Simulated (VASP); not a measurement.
The system is NaHfSc4Nb3.

```
Na Hf Sc Nb
1.0
     5.74100    0.00000    0.00000
     0.00000    5.74100    0.00000
     0.00000    0.00000    5.74100
Na Hf Sc Nb
1 1 4 3
Direct
  0.50000 0.50000 0.50000
  0.00000 0.00000 0.00000
  0.23967 0.23967 0.23967
  0.76033 0.76033 0.23967
  0.23967 0.76033 0.76033
  0.76033 0.23967 0.76033
  0.00000 0.50000 0.00000
  0.00000 0.00000 0.50000
  0.50000 0.00000 0.00000
```

The cell was generated, and may not be a known phase.

- Program: VASP 6.6.1
- Task: relaxation of cell and atoms
- Functional: PBE
- Potentials or basis: VASP PAW PBE potentials, release 64 (Na_pv, Hf_pv, Sc_sv, Nb_sv)
- Cutoff: 600 eV
- k mesh: 4 × 4 × 4
- Occupations: gaussian, width 0.1 eV
- Spin: no spin polarisation

At the start: pressure 23.0 GPa; volume 21.02 Å³/atom.

Task: How do energy, volume and symmetry change on relaxing?

Result: Over 10 steps the energy falls by 749.4 meV/atom and the volume is 27.75 Å³/atom (+32.0 %); space group P-43m (No. 215, to 0.1 Å) before and after.

Step by step:
```tsv
step	energy change (eV)	largest force (eV/Å)	pressure (GPa)	volume (Å³)
1	0.0000	4.9462	23.01	189.22
2	-6.2791	0.0055	-3.84	284.53
3	-6.5337	0.6875	-1.12	265.88
4	-6.5317	0.7493	-0.66	264.17
5	-6.6375	0.5747	-0.40	259.01
6	-6.7382	0.1846	0.24	249.52
7	-6.7410	0.0766	0.44	247.29
8	-6.7412	0.0954	0.39	247.66
9	-6.7441	0.0438	-0.25	250.78
10	-6.7449	0.0027	0.01	249.79
```

Final structure:
```
CELL_PARAMETERS angstrom
6.29788 0.00000 0.00000
0.00000 6.29788 0.00000
0.00000 0.00000 6.29788
ATOMIC_POSITIONS crystal
Na 0.50000 0.50000 0.50000
Hf 0.00000 0.00000 0.00000
Sc 0.26991 0.26991 0.26991
Sc 0.73009 0.73009 0.26991
Sc 0.26991 0.73009 0.73009
Sc 0.73009 0.26991 0.73009
Nb 0.00000 0.50000 0.00000
Nb 0.00000 0.00000 0.50000
Nb 0.50000 0.00000 0.00000
```

Caveat: the volume moved by over 15 % at a fixed basis, so the end points are rough.

Cost: the PBE cell relaxation behind this (9 atoms in its input) took 84 min of wall time on one MPI rank of AMD EPYC 9755. The command was `mpirun -np 1 vasp_std > vasp.out`. The host was shared, so the time is rough.
